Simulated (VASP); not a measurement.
Zr3AlN3:

```
CELL_PARAMETERS angstrom
4.66705 0.00000 0.00000
0.00000 4.66705 0.00000
0.00000 0.00000 4.66705
ATOMIC_POSITIONS crystal
Zr 0.50000 0.50000 0.00000
Zr 0.00000 0.50000 0.50000
Zr 0.50000 0.00000 0.50000
Al 0.50000 0.50000 0.50000
N 0.50000 0.00000 0.00000
N 0.00000 0.50000 0.00000
N 0.00000 0.00000 0.50000
```

The cell was generated, and may not be a known phase.

| Property | Result |
| --- | --- |
| Program | VASP 6.6.1 |
| Task | relaxation of cell and atoms |
| Functional | PBE |
| Potentials or basis | VASP PAW PBE potentials, release 64 (Zr_sv, Al, N) |
| Cutoff | 600 eV |
| k mesh | 3 × 3 × 3 |
| Occupations | gaussian, width 0.15 eV |
| Spin | no spin polarisation |

At the start: pressure 19.1 GPa; volume 14.52 Å³/atom.

Question: Where does the relaxation end?

Answer: Over 3 steps the energy falls by 98.1 meV/atom and the volume is 16.38 Å³/atom (+12.8 %); space group Pm-3m (No. 221, to 0.1 Å) before and after.

The path:
| step | energy change (eV) | largest force (eV/Å) | pressure (GPa) | volume (Å³) |
| --- | --- | --- | --- | --- |
| 1 | 0.0000 | 0.0000 | 19.06 | 101.65 |
| 2 | -0.0525 | 0.0000 | -12.36 | 129.24 |
| 3 | -0.6869 | 0.0000 | -0.29 | 114.63 |

Final structure:
```xyz
7
Lattice="4.8577 0.0000 0.0000 0.0000 4.8577 0.0000 0.0000 0.0000 4.8577" Properties=species:S:1:pos:R:3 pbc="T T T"
Zr    2.4289    2.4289    0.0000
Zr    0.0000    2.4289    2.4289
Zr    2.4289    0.0000    2.4289
Al    2.4289    2.4289    2.4289
N     2.4289    0.0000    0.0000
N     0.0000    2.4289    0.0000
N     0.0000    0.0000    2.4289
```

Caveat: the k points lie up to 0.43 Å⁻¹ apart in the final cell.

The PBE cell relaxation behind this (7 atoms in its input) took 1.7 min of wall time on one MPI rank of Intel Xeon 8481C. Launch command: `mpirun -np 1 vasp_std > vasp.out`. The host was shared with other jobs.
